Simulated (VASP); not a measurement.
# TiCo in VASP: a series of runs, part 2 of 2

VASP 6.6.1. Earlier steps stand in the parts before.

### 4 Relaxation of cell and atoms, PBE

INCAR reads:

```
SYSTEM = TiCo
PREC     = Accurate       ! precision mode
ENCUT    = 600            ! plane-wave cutoff, eV
EDIFF    = 1E-6           ! SCF threshold, eV
ISMEAR   = 0              ! smearing method
SIGMA    = 0.1            ! smearing width, eV
LREAL    = .False.        ! projectors in reciprocal space
LASPH    = .True.         ! aspherical terms in the spheres
NELM     = 100            ! most SCF steps
ALGO     = Normal         ! electronic algorithm
ISIF     = 3              ! what is computed and relaxed
LWAVE    = .False.        ! write WAVECAR
LCHARG   = .False.        ! write CHGCAR
GGA      = PE             ! functional
IBRION   = 2              ! ionic algorithm
NSW      = 100            ! ionic steps
EDIFFG   = -0.01          ! ionic threshold
```

KPOINTS reads:

```
regular mesh
0
Gamma
  18 18 18
  0 0 0
```

POSCAR reads:

```
TiCo
1.0
    2.9726505919      0.0000000000      0.0000000000
    0.0000000000      2.9726505919      0.0000000000
    0.0000000000      0.0000000000      2.9726505919
Ti Co
1 1
Direct
    0.5000000000      0.5000000000      0.5000000000
    0.0000000000      0.0000000000      0.0000000000
```

Potentials or basis: VASP PAW PBE potentials, release 64 (Ti_sv, Co).

Command:

```console
cat potpaw_PBE.64/Ti_sv/POTCAR potpaw_PBE.64/Co/POTCAR > POTCAR
mpirun -np 1 vasp_std > vasp.out
```

OUTCAR:

```text
SYSTEM = TiCo
   PREC = Accurate
   ENCUT = 600
   EDIFF = 1E-6
   ISMEAR = 0
   LREAL = .False.
   LASPH = .True.
   NELM = 100
   ISIF = 3
   GGA = PE
   IBRION = 2
   NSW = 100
   EDIFFG = -0.01

 ion  position               nearest neighbor table
   1  0.500  0.500  0.500-   2 2.57   2 2.57   2 2.57   2 2.57   2 2.57   2 2.57   2 2.57   2 2.57

   2  0.000  0.000  0.000-   1 2.57   1 2.57   1 2.57   1 2.57   1 2.57   1 2.57   1 2.57   1 2.57

  LATTYP: Found a simple cubic cell.
 ALAT       =     2.9726505919

  Lattice vectors:

 A1 = (   2.9726505919,   0.0000000000,   0.0000000000)
 A2 = (   0.0000000000,   2.9726505919,   0.0000000000)
 A3 = (   0.0000000000,   0.0000000000,   2.9726505919)

Analysis of symmetry for initial positions (statically):
=====================================================================
 Subroutine PRICEL returns:
 Original cell was already a primitive cell.

 Routine SETGRP: Setting up the symmetry group for a
 simple cubic supercell.

 Subroutine GETGRP returns: Found 48 space group operations
 (whereof 48 operations were pure point group operations)
 out of a pool of 48 trial point group operations.

The static configuration has the point symmetry O_h .

Analysis of symmetry for dynamics (positions and initial velocities):
=====================================================================
 Subroutine PRICEL returns:
 Original cell was already a primitive cell.

 Routine SETGRP: Setting up the symmetry group for a
 simple cubic supercell.

 Subroutine GETGRP returns: Found 48 space group operations
 (whereof 48 operations were pure point group operations)
 out of a pool of 48 trial point group operations.

The dynamic configuration has the point symmetry O_h .

 Subroutine INISYM returns: Found 48 space group operations
 (whereof 48 operations are pure point group operations),
 and found     1 'primitive' translations

----------------------------------------------------------------------------------------

                                     Primitive cell

  volume of cell :      26.2683

  direct lattice vectors                    reciprocal lattice vectors
     2.972650592  0.000000000  0.000000000     0.336400115  0.000000000  0.000000000
     0.000000000  2.972650592  0.000000000     0.000000000  0.336400115  0.000000000
     0.000000000  0.000000000  2.972650592     0.000000000  0.000000000  0.336400115

  length of vectors
     2.972650592  2.972650592  2.972650592     0.336400115  0.336400115  0.336400115

  position of ions in fractional coordinates (direct lattice)
     0.500000000  0.500000000  0.500000000
     0.000000000  0.000000000  0.000000000

  ion indices of the primitive-cell ions
   primitive index   ion index
                 1           1
                 2           2

----------------------------------------------------------------------------------------

 KPOINTS: regular mesh

Automatic generation of k-mesh.
 Grid dimensions read from file:
 generate k-points for:   18   18   18

 Generating k-lattice:

  Cartesian coordinates                     Fractional coordinates (reciprocal lattice)
[... 53 lines left out ...]
   ICHARG =      2    charge: 1-file 2-atom 10-const
   ISPIN  =      1    spin polarized calculation?
   LNONCOLLINEAR =      F non collinear calculations
   LSORBIT =      F    spin-orbit coupling
   LASPH  =      T    aspherical Exc in radial PAW
   ENCUT  =  600.0 eV  44.10 Ry    6.64 a.u.   5.94  5.94  5.94*2*pi/ulx,y,z
   NELM   =    100;   NELMIN=  2; NELMDL= -5     # of ELM steps
   EDIFF  = 0.1E-05   stopping-criterion for ELM
   LREAL  =      F    real-space projection
   EDIFFG = -.1E-01   stopping-criterion for IOM
   NSW    =    100    number of steps for IOM
   IBRION =      2    ionic relax: 0-MD 1-quasi-New 2-CG
   NFREE  =      1    steps in history (QN), initial steepest desc. (CG)
   ISIF   =      3    stress and relaxation
   ISYM   =      2    0-nonsym 1-usesym 2-fastsym
   POTIM  = 0.5000    time-step for ionic-motion
   TEBEG  =    0.0;   TEEND  =   0.0 temperature during run
   PSTRESS=    0.0 pullay stress
   NELECT =      21.0000    total number of electrons
   NUPDOWN=      -1.0000    fix difference up-down
   EMIN   =  10.00;   EMAX   =-10.00  energy-range for DOS
   EFERMI =   0.00;   METHOD = LEGACY
   ISMEAR =     0;   SIGMA  =   0.10  broadening in eV -4-tet -1-fermi 0-gaus
   EFERMI_NEDOS =   21; number of points for ismear=-14 and -15
   IALGO  =     38    algorithm
   IMIX   =      4    mixing-type and parameters
     AMIX     =   0.40;   BMIX     =  1.00
     AMIX_MAG =   1.60;   BMIX_MAG =  1.00
  volume/ion in A,a.u.               =      13.13        88.63
  Fermi-wavevector in a.u.,A,eV,Ry     =   1.519395  2.871240 31.409887  2.308562
  Thomas-Fermi vector in A             =   2.628387
   LORBIT       =      0    0 simple, 1 ext, 2 COOP (PROOUT), +10 PAW based schemes
   GGA     = PE    functional components
   LHFCALC =     F    Hartree Fock is set to
   AEXX    =    0.0000 exact exchange contribution
   IVDW    =     0    specifies the selected vdW correction
   LEPSILON=     F    determine dielectric tensor
   LRPA    =     F    only Hartree local field effects (RPA)
 conjugate gradient relaxation of ions
 non-spin polarized calculation
 Gauss-broadening in eV      SIGMA  =   0.10
  energy-cutoff  :      600.00
  volume of cell :       26.27
 maximum number of plane-waves:       912
 NGX is ok and might be reduce to    24
   NGX = 11   NGY = 11   NGZ = 11

--------------------------------------- Ionic step        1  -------------------------------------------

 number of electron      20.9999985 magnetization

 Free energy of the ion-electron system (eV)
  ---------------------------------------------------
  ext. energy  EPLUGINS =         0.00000000
  ---------------------------------------------------
  free energy    TOTEN  =       -15.64405407 eV

  energy without entropy =      -15.62929188  energy(sigma->0) =      -15.63667297

------------------------ aborting loop because EDIFF is reached ----------------------------------------

  FORCE on cell =-STRESS in cart. coord.  units (eV):
  Direction    XX          YY          ZZ          XY          YZ          ZX
  --------------------------------------------------------------------------------------
  -------------------------------------------------------------------------------------
  Total       -0.1046798     -0.1046798     -0.1046798     -0.0000000      0.0000000      0.0000000
  in kB       -6.3847232     -6.3847232     -6.3847232     -0.0000000      0.0000000      0.0000000
  external PRESSURE =      -6.3847232 kB  Pullay stress =       0.0000000 kB
[... 275 lines left out ...]
--------------------------------------- Ionic step        9  -------------------------------------------

 number of electron      20.9999987 magnetization

 Free energy of the ion-electron system (eV)
  ---------------------------------------------------
  ext. energy  EPLUGINS =         0.00000000
  ---------------------------------------------------
  free energy    TOTEN  =       -15.64422378 eV

  energy without entropy =      -15.62949163  energy(sigma->0) =      -15.63685771

 E-fermi :  10.1279     XC(G=0): -12.6652

 val. band max:       10.1260832326   @ k =   0.4444   0.1667   0.0000
 cond. band min:      10.1302021899   @ k =   0.4444   0.3333   0.0000
 fundamental gap:      0.0041189573
 Fermi energy:        10.1279477798

 k-point     1 :       0.0000    0.0000    0.0000
  band No.  band energies     occupation
      1     -47.0557      2.00000
      2     -23.1416      2.00000
      3     -23.1416      2.00000
      4     -23.1416      2.00000
      5       2.4017      2.00000
      6       6.3052      2.00000
      7       6.3052      2.00000
      8       8.6548      2.00000
      9       8.6548      2.00000
     10       8.6548      2.00000
     11      10.9169      0.00000
     12      10.9169      0.00000
     13      12.8857      0.00000
     14      12.8857      0.00000
[... 377 lines left out ...]
      1     -47.0264      2.00000
      2     -23.3756      2.00000
      3     -23.1594      2.00000
      4     -23.1209      2.00000
      5       4.6015      2.00000
      6       6.9332      2.00000
      7       7.2686      2.00000
      8       8.4236      2.00000
      9       8.4822      2.00000
     10       8.8920      2.00000
     11      10.1137      1.15917
     12      10.6468      0.00000
     13      11.2669      0.00000
     14      11.3166      0.00000

 [... further k-points ...]

------------------------ aborting loop because EDIFF is reached ----------------------------------------

  FORCE on cell =-STRESS in cart. coord.  units (eV):
  Direction    XX          YY          ZZ          XY          YZ          ZX
  --------------------------------------------------------------------------------------
  -------------------------------------------------------------------------------------
  Total        0.0052388      0.0052388      0.0052388     -0.0000000      0.0000000     -0.0000000
  in kB        0.3207460      0.3207460      0.3207460     -0.0000000      0.0000000     -0.0000000
  external PRESSURE =       0.3207460 kB  Pullay stress =       0.0000000 kB
[... 17 lines left out ...]
  FREE ENERGIE OF THE ION-ELECTRON SYSTEM (eV)
  ---------------------------------------------------
  free  energy   TOTEN  =       -15.6442237796 eV

  energy  without entropy=      -15.6294916328  energy(sigma->0) =      -15.63685771

 reached required accuracy - stopping structural energy minimisation
```

Wall time 3.6 min (1 thread of AMD EPYC 9R45 (Zen 5), shared host); peak memory 0.21 GiB.

Results:

| Item | Value |
| --- | --- |
| Free energy | -15.6442 eV |
| Relaxed volume | 13.08 Å³/atom |
| Relaxed cell | a = 2.969 Å, b = 2.969 Å, c = 2.969 Å, α = 90.00°, β = 90.00°, γ = 90.00° |
| Space group after relaxing (to 0.1 Å) | Pm-3m (No. 221) |
| Energy gained by relaxing | 0.1 meV/atom |
| Ionic steps | 9 |
| Pressure after relaxing | 0.0 GPa |
| Band gap on the k mesh | zero (an odd number of electrons rules out a gap without spin polarisation) |

Step by step:
```csv
step,energy change (eV),largest force (eV/Å),pressure (GPa),volume (Å³)
1,0.0000,0.0000,-0.64,26.27
2,0.0001,0.0000,0.78,26.07
3,-0.0002,0.0000,0.13,26.18
4,-0.0002,0.0000,0.18,26.19
5,-0.0001,0.0000,-0.30,26.23
6,-0.0002,0.0000,-0.24,26.21
7,-0.0002,0.0000,-0.29,26.20
8,-0.0002,0.0000,-0.25,26.20
9,-0.0002,0.0000,0.03,26.17
```

Final structure:
```xyz
2
Lattice="2.9689 0.0000 0.0000 0.0000 2.9689 0.0000 0.0000 0.0000 2.9689" Properties=species:S:1:pos:R:3 pbc="T T T"
Ti    1.4844    1.4844    1.4844
Co    0.0000    2.9689    2.9689
```

Levels at points of the mesh, in eV from the Fermi level:
```tsv
k point	band 8	band 9	band 10	band 11	band 12	band 13
(0.00, 0.00, 0.00)	-1.47	-1.47	-1.47	0.79	0.79	2.76
(0.50, 0.00, 0.00)	-1.55	-1.55	-1.05	-0.81	0.14	0.65
(0.50, 0.50, 0.00)	-2.44	-0.59	-0.14	0.68	0.68	1.24
(0.50, 0.50, 0.50)	-2.13	-2.13	-2.13	-0.56	-0.56	3.18
```

Caveat: the run has no spin polarisation. Spin polarisation is off, so any magnetic state and its effect on volume and gap are missing.

### 5 Single point, PBE, collinear spin, ferromagnetic start

This run uses another cell than the first one, of 13.30 Å³/atom.

INCAR reads:

```
SYSTEM = TiCo
PREC = Accurate
ENCUT = 520
EDIFF = 1E-6
ISMEAR = 0
SIGMA = 0.1
LREAL = .False.
LASPH = .True.
NELM = 150
ALGO = Fast
ISIF = 2
LWAVE = .False.
LCHARG = .False.
ISPIN = 2
MAGMOM = 0 0.6
LORBIT = 11
LMAXMIX = 4
GGA = PE
NBANDS = 22
```

KPOINTS reads:

```
Automatic mesh
0
Gamma
  18 18 18
  0 0 0
```

POSCAR reads:

```
TiCo
1.0
    2.9852001510      0.0000000000      0.0000000000
    0.0000000000      2.9852001510      0.0000000000
    0.0000000000      0.0000000000      2.9852001510
Ti Co
1 1
Direct
    0.0000000000      0.0000000000      0.0000000000
    0.5000000000      0.5000000000      0.5000000000
```

Command:

```console
cat potpaw_PBE.64/Ti_sv/POTCAR potpaw_PBE.64/Co/POTCAR > POTCAR
mpirun -np 1 vasp_std > vasp.out
```

Run time: 3.1 min. Hardware: 1 thread of AMD EPYC 9R45 (Zen 5), shared host; peak memory 0.27 GiB.

Results (log left out):

- Free energy: -15.6799 eV
- Pressure: -0.5 GPa
- Net moment: 0.86 μB per cell
- Site moments: Ti -0.03; Co +0.94 μB
- Valence electrons inside the program's atomic spheres: Ti 10.29; Co 8.29

Levels at points of the mesh, in eV from the Fermi level:
Spin up:
```tsv
k point	band 9	band 10	band 11	band 12	band 13	band 14
(0.00, 0.00, 0.00)	-1.89	-1.89	0.47	0.47	2.66	2.66
(0.50, 0.00, 0.00)	-2.00	-1.53	-0.70	-0.62	0.66	0.66
(0.50, 0.50, 0.00)	-1.52	-0.79	0.63	0.63	1.10	2.44
(0.50, 0.50, 0.50)	-2.09	-2.09	-1.49	-1.49	3.19	3.19
```
Spin down:
```
           k point  band 8  band 9  band 10  band 11  band 12  band 13
(0.00, 0.00, 0.00)   -1.33   -1.33    -1.33     1.03     1.03     2.76
(0.50, 0.00, 0.00)   -1.41   -1.41    -0.90    -0.81     0.59     0.66
(0.50, 0.50, 0.00)   -2.30   -0.01     0.29     0.60     0.60     1.25
(0.50, 0.50, 0.50)   -2.09   -2.09    -2.09     0.03     0.03     3.12
```

### 6 Relaxation of cell and atoms, PBE, collinear spin, ferromagnetic start

This run uses another cell than the first one, of 13.31 Å³/atom.

INCAR reads:

```
SYSTEM = TiCo
ALGO = Normal
EDIFF = 1E-6
EDIFFG = -0.01
ENCUT = 600
GGA = PE
IBRION = 2
ISIF = 3
ISMEAR = 0
ISPIN = 2
LASPH = .TRUE.
LCHARG = .FALSE.
LMAXMIX = 4
LORBIT = 11
LREAL = .FALSE.
LWAVE = .FALSE.
MAGMOM = 0 0.6
NELM = 150
NSW = 100
PREC = Accurate
SIGMA = 0.1
```

KPOINTS reads:

```
k-points
0
G
  18 18 18
  0 0 0
```

POSCAR reads:

```
TiCo
1.0
    2.9861109900      0.0000000000      0.0000000000
    0.0000000000      2.9861109900      0.0000000000
    0.0000000000      0.0000000000      2.9861109900
Ti Co
1 1
Direct
    0.0000000000      0.0000000000      0.0000000000
    0.5000000000      0.5000000000      0.5000000000
```

Potentials or basis: VASP PAW PBE potentials, release 64 (Ti_sv, Co).

Command:

```console
cat potpaw_PBE.64/Ti_sv/POTCAR potpaw_PBE.64/Co/POTCAR > POTCAR
mpirun -np 1 vasp_std > vasp.out
```

Run time: 5.6 min. Hardware: 1 thread of Oxide Virtual Turin-like, shared host; peak memory 0.26 GiB.

The run converged. Its results:

```
Free energy                                           : -15.6797 eV
Relaxed volume                                        : 13.26 Å³/atom
Relaxed cell                                          : a = 2.982 Å, b = 2.982 Å, c = 2.982 Å, α = 90.00°, β = 90.00°, γ = 90.00°
Space group after relaxing (to 0.1 Å)                 : Pm-3m (No. 221)
Energy gained by relaxing                             : 0.1 meV/atom
Ionic steps                                           : 3
Pressure after relaxing                               : 0.1 GPa
Net moment                                            : 0.85 μB per cell
Site moments                                          : Ti -0.03; Co +0.93 μB
Valence electrons inside the program's atomic spheres : Ti 10.29; Co 8.29
```

The path:
```tsv
step	energy change (eV)	largest force (eV/Å)	pressure (GPa)	volume (Å³)
1	0.0000	0.0000	-0.83	26.63
2	0.0002	0.0000	0.91	26.36
3	-0.0003	0.0000	0.10	26.51
```

Final structure:
```yaml
crystal:
  lattice:
    - [2.98191, 0.00000, 0.00000]
    - [0.00000, 2.98191, 0.00000]
    - [0.00000, 0.00000, 2.98191]
  atoms:
    - { symbol: Ti, position: [0.00000, 0.00000, 0.00000] }
    - { symbol: Co, position: [0.50000, 0.50000, 0.50000] }
```

Levels at points of the mesh, in eV from the Fermi level:
Spin up:
| k point | band 8 | band 9 | band 10 | band 11 | band 12 | band 13 | band 14 |
| --- | --- | --- | --- | --- | --- | --- | --- |
| (0.00, 0.00, 0.00) | -1.89 | -1.89 | -1.89 | 0.47 | 0.47 | 2.67 | 2.67 |
| (0.50, 0.00, 0.00) | -2.00 | -2.00 | -1.53 | -0.71 | -0.61 | 0.66 | 0.66 |
| (0.50, 0.50, 0.00) | -2.74 | -1.52 | -0.79 | 0.64 | 0.64 | 1.10 | 2.45 |
| (0.50, 0.50, 0.50) | -2.10 | -2.10 | -2.10 | -1.49 | -1.49 | 3.20 | 3.20 |
Spin down:
```
           k point  band 7  band 8  band 9  band 10  band 11  band 12  band 13  band 14
(0.00, 0.00, 0.00)   -3.54   -1.34   -1.34    -1.34     1.03     1.03     2.77     2.77
(0.50, 0.00, 0.00)   -1.88   -1.42   -1.42    -0.90    -0.82     0.59     0.66     0.66
(0.50, 0.50, 0.00)   -2.31   -2.31   -0.01     0.29     0.60     0.60     1.26     2.64
(0.50, 0.50, 0.50)   -2.33   -2.10   -2.10    -2.10     0.02     0.02     3.14     3.14
```

### 7 Overview

| task | spin | cell | k mesh | cutoff (eV) | gap on the mesh (eV) | pressure (GPa) | moment (μB) | relaxed volume (Å³/atom) |
| --- | --- | --- | --- | --- | --- | --- | --- | --- |
| single point | off | a = 2.970, b = 2.970, c = 2.978 Å, 2 atoms | 6 × 6 × 6 | 520 | none | -0.7 | - | - |
| single point | off | a = 2.972 Å, 2 atoms | 18 × 18 × 18 | 520 | none | -0.6 | - | - |
| relaxation of cell and atoms | off | relaxed from a = 2.973 Å, 2 atoms | 18 × 18 × 18 | 600 | none | 0.0 | - | 13.08 |
| single point | collinear, ferromagnetic start | a = 2.985 Å, 2 atoms | 18 × 18 × 18 | 520 | none | -0.5 | 0.86 | - |
| relaxation of cell and atoms | collinear, ferromagnetic start | relaxed from a = 2.986 Å, 2 atoms | 18 × 18 × 18 | 600 | none | 0.1 | 0.85 | 13.26 |

Alike in all rows: level PBE; potentials or basis VASP PAW PBE potentials, release 64 (Ti_sv, Co); smearing gaussian 0.1 eV.

Total energies depend on the potentials used, so only differences within one code and one set of settings carry meaning.
